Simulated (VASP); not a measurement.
YbSb3:

```
Yb Sb
1.0
     0.00000    3.95201    3.95201
     3.95201    0.00000    3.95201
     3.95201    3.95201    0.00000
Yb Sb
1 3
Direct
  0.50000 0.50000 0.50000
  0.25000 0.25000 0.25000
  0.75000 0.75000 0.75000
  0.00000 0.00000 0.00000
```

The cell was generated, and may not be a known phase.

```yaml
Program: VASP 6.6.1
Task: relaxation of cell and atoms
Functional: PBE
Potentials_or_basis: VASP PAW PBE potentials, release 64 (Yb, Sb)
Cutoff: 690 eV
k_mesh: 4 × 4 × 4
Occupations: gaussian, width 0.1 eV
Spin: no spin polarisation
```

At the start: pressure -4.2 GPa; volume 30.86 Å³/atom.

Problem. Where does the relaxation end?

Solution. Over 3 steps the energy falls by 41.3 meV/atom and the volume is 27.97 Å³/atom (-9.4 %); space group Fm-3m (No. 225, to 0.1 Å) before and after.

The path:
| step | energy change (eV) | largest force (eV/Å) | pressure (GPa) | volume (Å³) |
| --- | --- | --- | --- | --- |
| 1 | 0.0000 | 0.0000 | -4.18 | 123.45 |
| 2 | -0.1571 | 0.0000 | 1.18 | 109.60 |
| 3 | -0.1652 | 0.0000 | 0.00 | 111.90 |

Final structure:
```yaml
crystal:
  lattice:
    - [0.00000, 3.82467, 3.82467]
    - [3.82467, 0.00000, 3.82467]
    - [3.82467, 3.82467, 0.00000]
  atoms:
    - { symbol: Yb, position: [0.50000, 0.50000, 0.50000] }
    - { symbol: Sb, position: [0.25000, 0.25000, 0.25000] }
    - { symbol: Sb, position: [0.75000, 0.75000, 0.75000] }
    - { symbol: Sb, position: [0.00000, 0.00000, 0.00000] }
```

Caveat: an odd number of electrons without spin polarisation forces a metal; a magnetic or distorted state may lie lower.

Time and hardware: the PBE cell relaxation behind this (4 atoms in its input) took 11 min on 4 MPI ranks of Intel Xeon Platinum 8259CL (Skylake/Cascade Lake). The command was `mpirun -np 4 vasp_std > vasp.out`. The host was shared, so the time is rough.
